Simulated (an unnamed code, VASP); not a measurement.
## In3BiP2: VASP beside the unnamed code

The input POSCAR:

```
In3BiP2
1.0
    4.3169313907      0.0000000000      0.0000000000
   -2.1584656953      3.7385722507      0.0000000000
    0.0000000000      0.0000000000     10.6874084192
P Bi In
2 1 3
Direct
    0.0000000000      0.0000000000      0.0141160659
    0.3333333333      0.6666666667      0.3227007593
    0.6666666667      0.3333333333      0.6608518947
    0.3333333333      0.6666666667      0.0836200780
    0.6666666667      0.3333333333      0.3903174832
    0.0000000000      0.0000000000      0.7783937190
```

Contents of INCAR.step1:

```
SYSTEM = In3BiP2
PREC     = Accurate       ! precision mode
ENCUT    = 520            ! plane-wave cutoff, eV
ISMEAR   = -1             ! smearing method
SIGMA    = 0.02           ! smearing width, eV
LREAL    = .False.        ! projectors in reciprocal space
LASPH    = .True.         ! aspherical terms in the spheres
NELM     = 100            ! most SCF steps
NBANDS   = 41             ! bands
GGA      = PE             ! functional
ALGO     = Normal         ! electronic algorithm
EDIFF    = 1E-4           ! SCF threshold, eV
LWAVE    = .True.         ! write WAVECAR
LCHARG   = .False.        ! write CHGCAR
```

Contents of INCAR.step2:

```
SYSTEM = In3BiP2
PREC     = Accurate       ! precision mode
ENCUT    = 520            ! plane-wave cutoff, eV
EDIFF    = 1E-6           ! SCF threshold, eV
ISMEAR   = -1             ! smearing method
SIGMA    = 0.02           ! smearing width, eV
LREAL    = .False.        ! projectors in reciprocal space
LASPH    = .True.         ! aspherical terms in the spheres
NELM     = 100            ! most SCF steps
ALGO     = Normal         ! electronic algorithm
ISIF     = 2              ! what is computed and relaxed
LWAVE    = .False.        ! write WAVECAR
LCHARG   = .False.        ! write CHGCAR
METAGGA  = R2SCAN         ! meta-GGA
LMIXTAU  = .True.       
NBANDS   = 41             ! bands
ISTART   = 1
```

File KPOINTS:

```
regular mesh
0
Gamma
  6 6 2
  0 0 0
```

Input for the unnamed code:

```yaml
crystal:
  lattice:
    - [4.3169313907, 0.0, 0.0]
    - [-2.1584656953, 3.7385722507, 0.0]
    - [0.0, 0.0, 10.6874084192]
  atoms:
    - { symbol: P, position: [0.0, 0.0, 0.0141160659] }
    - { symbol: P, position: [0.3333333333, 0.6666666667, 0.3227007593] }
    - { symbol: Bi, position: [0.6666666667, 0.3333333333, 0.6608518947] }
    - { symbol: In, position: [0.3333333333, 0.6666666667, 0.083620078] }
    - { symbol: In, position: [0.6666666667, 0.3333333333, 0.3903174832] }
    - { symbol: In, position: [0.0, 0.0, 0.778393719] }
kpoints:
  mp_grid: { grid: [6, 6, 2] }
hamiltonian:
  xc: r2scan
scf:
  occupations: { method: fermi_dirac, width: 0.02 }
  n_extra_bands: 5
output:
  forces: true
  stress: true
  eigenvalues: true
```

Alike in both runs: task single point; functional r2SCAN; k mesh 6 × 6 × 2; occupations fermi-dirac, width 0.02 eV; no spin polarisation.

|  | VASP | unnamed code |
| --- | --- | --- |
| version | VASP 6.6.1 | unnamed code |
| potentials or method | VASP PAW PBE potentials, release 64 (P, Bi_d, In_d) | plane waves, PAW |
| plane-wave cutoff (eV) | 520 | 500 |
| valence electrons in the cell | 64 | 64 |

The unnamed code gave:

```
pressure (GPa)                     : 1.7
rms of the force components (eV/Å) : 0.026
```

**Question.** Estimate VASP's values.

**Answer.** Pressure (GPa): 1.7; rms of the force components (eV/Å): 0.025.

VASP's potentials were made for PBE, not for r2SCAN. Atom by atom the forces differ by 0.004 eV/Å (rms over components).

Neither program's run includes spin-orbit coupling.

Cost of the runs:

|  | VASP | unnamed code |
| --- | --- | --- |
| wall time | not given | 11 s |
| run on | 1 core | 2 threads |
| processor | Intel Xeon 6975P-C (Granite Rapids) | Arm Neoverse V1 |
| launch command | `mpirun -np 1 vasp_std > vasp.out` | `dft run input.yaml --threads 2 --pin off --max-ram 3686MiB --backend cpu --events-out ev --progress --plain --runs-dir out` |

Each time is that of a single run on a host shared with other jobs, which can slow it. A run may also have computed things that aren't shown. The unnamed code was a development build.
